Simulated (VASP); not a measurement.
# NaSr2Sn3 (R-3m) in VASP: single point with PBE

Aim: the single point of NaSr2Sn3 with PBE.

Program: VASP 6.6.1. These are calculated values, not measurements. Logs are shortened: lines on timing, memory, paths and dates and some standing lists are left out, and cuts for length are marked.

## (1) The cell of the first run

The structure is trigonal, space group R-3m (No. 166). The conventional cell has a = 6.352 Å, b = 6.352 Å, c = 15.938 Å, α = 90.00°, β = 90.00°, γ = 120.00°. Na (site symmetry -3m) has 6 Sn at 3.23 Å and 6 Sr at 3.73 Å within 4.2 Å. Sr (site symmetry 3m) has 3 Na at 3.73 Å and 9 Sn at 3.75 to 3.80 Å and 4 Sr at 3.91 to 3.97 Å within 4.9 Å. Sn (site symmetry 2/m) has 4 Sn at 3.18 Å and 2 Na at 3.23 Å and 6 Sr at 3.75 to 3.80 Å within 4.2 Å.

The cell was generated, and may not be a known phase.

## (2) Single point, PBE

INCAR reads:

```
SYSTEM = NaSr2Sn3
  ALGO = Normal
  EDIFF = 1E-6
  ENCUT = 500
  GGA = PE
  GGA_COMPAT = .FALSE.
  ISIF = 2
  ISMEAR = 0
  LASPH = .TRUE.
  LCHARG = .TRUE.
  LELF = .TRUE.
  LREAL = .FALSE.
  LVHAR = .TRUE.
  LWAVE = .FALSE.
  NBANDS = 44
  NELM = 120
  PREC = Accurate
  SIGMA = 0.1
```

KPOINTS reads:

```
k-points
0
G
  3 3 3
  0 0 0
```

POSCAR reads:

```
NaSr2Sn3
1.0
    3.1760529600      1.8336950300      5.3127708400
   -3.1760529600      1.8336950300      5.3127708400
    0.0000000000     -3.6673900600      5.3127708400
Na Sr Sn
1 2 3
Direct
    0.5000000000      0.5000000000      0.5000000000
    0.1245568100      0.1245568100      0.1245568100
    0.8754431900      0.8754431900      0.8754431900
    0.5000000000      0.5000000000      0.0000000000
    0.5000000000      0.0000000000      0.5000000000
    0.0000000000      0.5000000000      0.5000000000
```

Potentials or basis: VASP PAW PBE potentials, release 64 (Na_pv, Sr_sv, Sn_d).

Started as:

```
$ cat potpaw_PBE.64/Na_pv/POTCAR potpaw_PBE.64/Sr_sv/POTCAR potpaw_PBE.64/Sn_d/POTCAR > POTCAR
$ mpirun -np 1 vasp_std > vasp.out
```

OUTCAR:

```text
SYSTEM = NaSr2Sn3
   EDIFF = 1E-6
   ENCUT = 500
   GGA = PE
   ISIF = 2
   ISMEAR = 0
   LASPH = .TRUE.
   LREAL = .FALSE.
   NELM = 120
   PREC = Accurate

 ion  position               nearest neighbor table
   1  0.500  0.500  0.500-   4 3.23   4 3.23   6 3.23   5 3.23   5 3.23   6 3.23   3 3.73   2 3.73
                             3 3.73   2 3.73   3 3.73   2 3.73
   2  0.125  0.125  0.125-   1 3.73   1 3.73   1 3.73   5 3.75   6 3.75   6 3.75   5 3.75   4 3.75
                             4 3.75   4 3.80   6 3.80   5 3.80   3 3.91   3 3.91   3 3.91   3 3.97
   3  0.875  0.875  0.875-   1 3.73   1 3.73   1 3.73   6 3.75   5 3.75   5 3.75   6 3.75   4 3.75
                             4 3.75   4 3.80   5 3.80   6 3.80   2 3.91   2 3.91   2 3.91   2 3.97
   4  0.500  0.500  0.000-   5 3.18   6 3.18   5 3.18   6 3.18   1 3.23   1 3.23   3 3.75   2 3.75
                             3 3.75   2 3.75   3 3.80   2 3.80
   5  0.500  0.000  0.500-   4 3.18   4 3.18   6 3.18   6 3.18   1 3.23   1 3.23   3 3.75   2 3.75
                             3 3.75   2 3.75   3 3.80   2 3.80
   6  0.000  0.500  0.500-   4 3.18   4 3.18   5 3.18   5 3.18   1 3.23   1 3.23   2 3.75   3 3.75
                             2 3.75   3 3.75   3 3.80   2 3.80

  LATTYP: Found a trigonal (rhomboedric) cell.
 ALAT       =     6.4556396946
 COS(alpha) =     0.5159091212

  Lattice vectors:

 A1 = (   3.1760529600,   1.8336950300,   5.3127708400)
 A2 = (  -3.1760529600,   1.8336950300,   5.3127708400)
 A3 = (   0.0000000000,  -3.6673900600,   5.3127708400)

Analysis of symmetry for initial positions (statically):
=====================================================================
 Subroutine PRICEL returns:
 Original cell was already a primitive cell.

 Routine SETGRP: Setting up the symmetry group for a
 trigonal (rhombohedral) supercell.

 Subroutine GETGRP returns: Found 12 space group operations
 (whereof 12 operations were pure point group operations)
 out of a pool of 12 trial point group operations.

The static configuration has the point symmetry D_3d.

Analysis of symmetry for dynamics (positions and initial velocities):
=====================================================================
 Subroutine PRICEL returns:
 Original cell was already a primitive cell.

 Routine SETGRP: Setting up the symmetry group for a
 trigonal (rhombohedral) supercell.

 Subroutine GETGRP returns: Found 12 space group operations
 (whereof 12 operations were pure point group operations)
 out of a pool of 12 trial point group operations.

The dynamic configuration has the point symmetry D_3d.

 Subroutine INISYM returns: Found 12 space group operations
 (whereof 12 operations are pure point group operations),
 and found     1 'primitive' translations

----------------------------------------------------------------------------------------

                                     Primitive cell

  volume of cell :     185.6467

  direct lattice vectors                    reciprocal lattice vectors
     3.176052960  1.833695030  5.312770840     0.157428105  0.090891159  0.062741899
    -3.176052960  1.833695030  5.312770840    -0.157428105  0.090891159  0.062741899
     0.000000000 -3.667390060  5.312770840     0.000000000 -0.181782318  0.062741899

  length of vectors
     6.455639695  6.455639695  6.455639693     0.192305375  0.192305375  0.192305375

  position of ions in fractional coordinates (direct lattice)
     0.500000000  0.500000000  0.500000000
     0.124556810  0.124556810  0.124556810
     0.875443190  0.875443190  0.875443190
     0.500000000  0.500000000  0.000000000
     0.500000000  0.000000000  0.500000000
     0.000000000  0.500000000  0.500000000

  ion indices of the primitive-cell ions
   primitive index   ion index
                 1           1
                 2           2
                 3           3
                 4           4
                 5           5
                 6           6

----------------------------------------------------------------------------------------

 KPOINTS: k-points

Automatic generation of k-mesh.
 Grid dimensions read from file:
 generate k-points for:    3    3    3

 Generating k-lattice:

  Cartesian coordinates                     Fractional coordinates (reciprocal lattice)
     0.052476035  0.030297053  0.020913966     0.333333333  0.000000000  0.000000000
    -0.052476035  0.030297053  0.020913966     0.000000000  0.333333333  0.000000000
     0.000000000 -0.060594106  0.020913966     0.000000000  0.000000000  0.333333333

  Length of vectors
     0.064101792  0.064101792  0.064101792

  Shift w.r.t. Gamma in fractional coordinates (k-lattice)
     0.000000000  0.000000000  0.000000000

 Subroutine IBZKPT returns following result:
 ===========================================

 Found      6 irreducible k-points:

 Following reciprocal coordinates:
            Coordinates               Weight
  0.000000  0.000000  0.000000      1.000000
  0.333333 -0.000000 -0.000000      6.000000
  0.333333  0.333333 -0.000000      6.000000
 -0.333333  0.333333  0.000000      6.000000
  0.333333  0.333333  0.333333      2.000000
 -0.333333  0.333333  0.333333      6.000000
   k-points           NKPTS =      6   k-points in BZ     NKDIM =      6   number of bands    NBANDS=     44
   number of dos      NEDOS =    301   number of ions     NIONS =      6
   total plane-waves  NPLWV = 110592
   dimension x,y,z NGX =    48 NGY =   48 NGZ =   48
   dimension x,y,z NGXF=    96 NGYF=   96 NGZF=   96
   ions per type =               1   2   3
   NGX,Y,Z   is equivalent  to a cutoff of  12.36, 12.36, 12.36 a.u.
   NGXF,Y,Z  is equivalent  to a cutoff of  24.72, 24.72, 24.72 a.u.
 SYSTEM =  NaSr2Sn3
   PREC   = accura    normal or accurate (medium, high low for compatibility)
   ISTART =      0    job   : 0-new  1-cont  2-samecut
   ICHARG =      2    charge: 1-file 2-atom 10-const
   ISPIN  =      1    spin polarized calculation?
   LNONCOLLINEAR =      F non collinear calculations
   LSORBIT =      F    spin-orbit coupling
   LASPH  =      T    aspherical Exc in radial PAW
   ENCUT  =  500.0 eV  36.75 Ry    6.06 a.u.  11.77 11.77 11.77*2*pi/ulx,y,z
   NELM   =    120;   NELMIN=  2; NELMDL= -5     # of ELM steps
   EDIFF  = 0.1E-05   stopping-criterion for ELM
   LREAL  =      F    real-space projection
   EDIFFG = 0.1E-04   stopping-criterion for IOM
   NSW    =      0    number of steps for IOM
   IBRION =     -1    ionic relax: 0-MD 1-quasi-New 2-CG
   NFREE  =      0    steps in history (QN), initial steepest desc. (CG)
   ISIF   =      2    stress and relaxation
   ISYM   =      2    0-nonsym 1-usesym 2-fastsym
   POTIM  = 0.5000    time-step for ionic-motion
   TEBEG  =    0.0;   TEEND  =   0.0 temperature during run
   PSTRESS=    0.0 pullay stress
   NELECT =      69.0000    total number of electrons
   NUPDOWN=      -1.0000    fix difference up-down
   EMIN   =  10.00;   EMAX   =-10.00  energy-range for DOS
   EFERMI =   0.00;   METHOD = LEGACY
   ISMEAR =     0;   SIGMA  =   0.10  broadening in eV -4-tet -1-fermi 0-gaus
   EFERMI_NEDOS =   21; number of points for ismear=-14 and -15
   IALGO  =     38    algorithm
   IMIX   =      4    mixing-type and parameters
     AMIX     =   0.40;   BMIX     =  1.00
     AMIX_MAG =   1.60;   BMIX_MAG =  1.00
  volume/ion in A,a.u.               =      30.94       208.80
  Fermi-wavevector in a.u.,A,eV,Ry     =   1.177052  2.224305 18.850195  1.385450
  Thomas-Fermi vector in A             =   2.313405
   LORBIT       =      0    0 simple, 1 ext, 2 COOP (PROOUT), +10 PAW based schemes
   GGA     = PE    functional components
   LHFCALC =     F    Hartree Fock is set to
   AEXX    =    0.0000 exact exchange contribution
   IVDW    =     0    specifies the selected vdW correction
   LEPSILON=     F    determine dielectric tensor
   LRPA    =     F    only Hartree local field effects (RPA)
 non-spin polarized calculation
 Gauss-broadening in eV      SIGMA  =   0.10
  energy-cutoff  :      500.00
  volume of cell :      185.65
 maximum number of plane-waves:      4729
   NGX = 23   NGY = 23   NGZ = 23

 number of electron      69.0000011 magnetization

 Free energy of the ion-electron system (eV)
  ---------------------------------------------------
  ext. energy  EPLUGINS =         0.00000000
  ---------------------------------------------------
  free energy    TOTEN  =       -18.80513455 eV

  energy without entropy =      -18.79682323  energy(sigma->0) =      -18.80097889

 E-fermi :   4.5252     XC(G=0):  -9.1238

 val. band max:        4.2668266204   @ k =   0.0000   0.0000   0.0000
 cond. band min:       4.5488468627   @ k =   0.3333   0.3333   0.3333
 fundamental gap:      0.2820202423
 Fermi energy:         4.5252214125

 k-point     1 :       0.0000    0.0000    0.0000
  band No.  band energies     occupation
      1     -31.4766      2.00000
      2     -31.4474      2.00000
      3     -19.4736      2.00000
      4     -19.4736      2.00000
      5     -19.4353      2.00000
      6     -16.2905      2.00000
[... 36 lines left out ...]
     43       9.1617      0.00000
     44       9.1620      0.00000

 k-point     2 :       0.3333   -0.0000   -0.0000
  band No.  band energies     occupation
      1     -31.4714      2.00000
      2     -31.4525      2.00000
      3     -19.4738      2.00000
      4     -19.4737      2.00000
      5     -19.4359      2.00000
      6     -16.2594      2.00000
[... 36 lines left out ...]
     43       8.6293      0.00000
     44       8.8237      0.00000

 k-point     3 :       0.3333    0.3333   -0.0000
  band No.  band energies     occupation
      1     -31.4693      2.00000
      2     -31.4546      2.00000
      3     -19.4741      2.00000
      4     -19.4737      2.00000
      5     -19.4365      2.00000
      6     -16.2593      2.00000
[... 36 lines left out ...]
     43       8.0039      0.00000
     44       8.7025      0.00000

 k-point     4 :      -0.3333    0.3333    0.0000
  band No.  band energies     occupation
      1     -31.4650      2.00000
      2     -31.4589      2.00000
      3     -19.4740      2.00000
      4     -19.4738      2.00000
      5     -19.4365      2.00000
      6     -16.2043      2.00000
[... 36 lines left out ...]
     43       8.1758      0.00000
     44       8.5587      0.00000

 k-point     5 :       0.3333    0.3333    0.3333
  band No.  band energies     occupation
      1     -31.4724      2.00000
      2     -31.4516      2.00000
      3     -19.4741      2.00000
      4     -19.4741      2.00000
      5     -19.4371      2.00000
      6     -16.2904      2.00000
[... 36 lines left out ...]
     43       9.0337      0.00000
     44       9.0643      0.00000

 k-point     6 :      -0.3333    0.3333    0.3333
  band No.  band energies     occupation
      1     -31.4663      2.00000
      2     -31.4576      2.00000
      3     -19.4741      2.00000
      4     -19.4740      2.00000
      5     -19.4371      2.00000
      6     -16.2593      2.00000
[... 36 lines left out ...]
     43       8.3809      0.00000
     44       8.9568      0.00000

------------------------ aborting loop because EDIFF is reached ----------------------------------------

  FORCE on cell =-STRESS in cart. coord.  units (eV):
  Direction    XX          YY          ZZ          XY          YZ          ZX
  --------------------------------------------------------------------------------------
  -------------------------------------------------------------------------------------
  Total        3.2471872      3.2471872     -4.7208998      0.0000000     -0.0000000     -0.0000000
  in kB       28.0240394     28.0240393    -40.7425485      0.0000000     -0.0000000     -0.0000000
  external PRESSURE =       5.1018434 kB  Pullay stress =       0.0000000 kB

 VOLUME and BASIS-vectors are now :
 -----------------------------------------------------------------------------
  energy-cutoff  :      500.00
  volume of cell :      185.65
      direct lattice vectors                 reciprocal lattice vectors
     3.176052960  1.833695030  5.312770840     0.157428105  0.090891159  0.062741899
    -3.176052960  1.833695030  5.312770840    -0.157428105  0.090891159  0.062741899
     0.000000000 -3.667390060  5.312770840     0.000000000 -0.181782318  0.062741899

 POSITION                                       TOTAL-FORCE (eV/Angst)
 -----------------------------------------------------------------------------------
      0.00000      0.00000      7.96916         0.000000      0.000000      0.000000
      0.00000      0.00000      1.98523         0.000000      0.000000     -0.322156
      0.00000      0.00000     13.95309         0.000000      0.000000      0.322156
      0.00000      1.83370      5.31277         0.000000      0.000000      0.000000
      1.58803     -0.91685      5.31277        -0.000000      0.000000      0.000000
     -1.58803     -0.91685      5.31277         0.000000     -0.000000      0.000000
 -----------------------------------------------------------------------------------
    total drift:                                0.000000      0.000000     -0.000000

  FREE ENERGIE OF THE ION-ELECTRON SYSTEM (eV)
  ---------------------------------------------------
  free  energy   TOTEN  =       -18.8051345541 eV

  energy  without entropy=      -18.7968232314  energy(sigma->0) =      -18.80097889
```

Run time: 74 s. Hardware: 1 thread of AMD EPYC 7R43 (Zen 3), shared host; peak memory 0.29 GiB.

What came out:

```
Free energy            : -18.8051 eV
Pressure               : 0.5 GPa
Largest force          : 0.322 eV/Å
Band gap on the k mesh : zero (an odd number of electrons rules out a gap without spin polarisation)
```

Forces on the atoms (eV/Å):
```
Na   0.000  0.000  0.000
Sr   0.000  0.000 -0.322
Sr   0.000  0.000  0.322
Sn   0.000  0.000  0.000
Sn   0.000  0.000  0.000
Sn   0.000  0.000  0.000
```

Levels at points of the mesh, in eV from the Fermi level:
| k point | band 30 | band 31 | band 32 | band 33 | band 34 | band 35 | band 36 | band 37 | band 38 | band 39 |
| --- | --- | --- | --- | --- | --- | --- | --- | --- | --- | --- |
| (0.00, 0.00, 0.00) | -3.23 | -2.02 | -2.02 | -1.88 | -0.53 | -0.53 | -0.26 | 1.45 | 2.35 | 2.35 |

Caveat: the k points lie up to 0.40 Å⁻¹ apart, too coarse for converged energies and pressures of a metal; spin-orbit coupling is left out, which moves the levels of the heavy elements.

The gap in the log of VASP goes by the Fermi energy; the results here count the filled bands.